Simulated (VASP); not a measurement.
Input of a VASP 6.6.1 run:

Contents of INCAR:

```
PREC = Accurate
ENCUT = 420
EDIFF = 1E-6
ISMEAR = -1
SIGMA = 0.01
LREAL = Auto
LASPH = True
NELM = 120
ALGO = Normal
ISIF = 2
LWAVE = False
LCHARG = True
GGA = PE
LELF = True
LVHAR = True
NBANDS = 82
NELECT = 122.0
GGA_COMPAT = False
```

The input KPOINTS:

```
Automatic mesh
0
Gamma
  1 1 1
  0.25 0.25 0.25
```

Contents of POSCAR:

```
B16P15
1.0
   -4.5480984000      4.5480984000     -4.5480984000
    4.5480984000      4.5480984000      4.5480984000
    4.5480984000     -4.5480984000     -4.5480984000
B P
16 15
Direct
   -0.0043670999     -0.0037761936     -0.0073163545
    0.0139077906      0.2589491028      0.7629518306
    0.0148004713      0.5130649768      0.5089027977
   -0.0040464164      0.7429953582      0.2463536189
    0.2502537104      0.0085946909      0.7493602161
    0.2368213933      0.2149446679      0.4641200155
    0.2502428268      0.4994863348      0.2574124166
    0.2490667308      0.7532173227      0.0027861095
    0.5027682558     -0.0044689007      0.5000400827
    0.5030578274      0.2501080452      0.2455730729
    0.4970080463      0.5023594037      0.0237089198
    0.4957429021      0.7711340414      0.7514206377
    0.7343658176     -0.0160578100      0.2339328234
    0.7505338935      0.2494718452     -0.0020295295
    0.7717084573      0.4982221801      0.7482372193
    0.7505609377      0.7477542702      0.4999089290
   -0.0008252900      0.0013018628      0.7462986069
    0.1204542980      0.3386310859      0.5875612762
   -0.0004980103      0.4964359390      0.2511296809
   -0.0053678478      0.7486056150     -0.0014659973
    0.2512621539     -0.0088991039      0.4965380696
    0.2512651221      0.2467350970      0.2401880751
    0.2509527938      0.5065856755      0.0133784485
    0.2509299271      0.7644504789      0.7563844705
    0.5035604551      0.0023106360      0.2522991807
    0.5008600957      0.2525709426     -0.0064366461
    0.5004311252      0.7431997294      0.5022350660
    0.7491215450     -0.0023590079     -0.0010293313
    0.7514068957      0.2482191238      0.7475666094
    0.7521045499      0.4973774314      0.4983097991
    0.7501180054      0.7498564675      0.2489316194
```

Potentials or basis: VASP PAW PBE potentials, release 64 (B, P).

Command:

```bash
$ cat potpaw_PBE.64/B/POTCAR potpaw_PBE.64/P/POTCAR > POTCAR
$ mpirun -np 1 vasp_std > vasp.out
```

**Question.** Estimate the largest force.

**Answer.** 3.406 eV/Å.

Forces on the atoms (eV/Å):
```
B    0.038  0.046 -0.115
B   -0.228  0.292  0.080
B   -0.154 -0.060 -0.174
B    0.037  0.110 -0.043
B   -0.045  0.021 -0.121
B    0.235 -0.197  0.177
B   -0.027  0.104 -0.042
B   -0.015  0.044 -0.050
B    0.021  0.048 -0.024
B    0.023  0.020 -0.043
B    0.170  0.095 -0.372
B    0.218  0.458 -0.101
B    0.118  0.204 -0.203
B    0.027  0.118 -0.041
B   -0.042  0.043 -0.041
B    0.028  0.059 -0.105
P    0.058 -0.034 -0.155
P   -0.589 -2.447  2.295
P    0.051  0.149  0.046
P    0.020  0.058 -0.054
P    0.061  0.120 -0.067
P    0.072  0.057 -0.127
P   -0.126  0.174 -0.005
P   -0.164 -0.024 -0.201
P   -0.007  0.049 -0.051
P   -0.005  0.060 -0.091
P   -0.004  0.094 -0.071
P    0.102  0.160 -0.115
P    0.007  0.028 -0.055
P    0.030  0.045  0.003
P    0.090  0.106 -0.134
```

Caveat: the k points lie up to 0.98 Å⁻¹ apart, too coarse for converged energies, forces and pressures; the cell carries a net charge on a neutralising background, which shifts energy and pressure.

The PBE single point behind this (31 atoms in its input) took 92 s on one MPI rank of Intel Xeon (Emerald Rapids). The host was shared with other jobs.
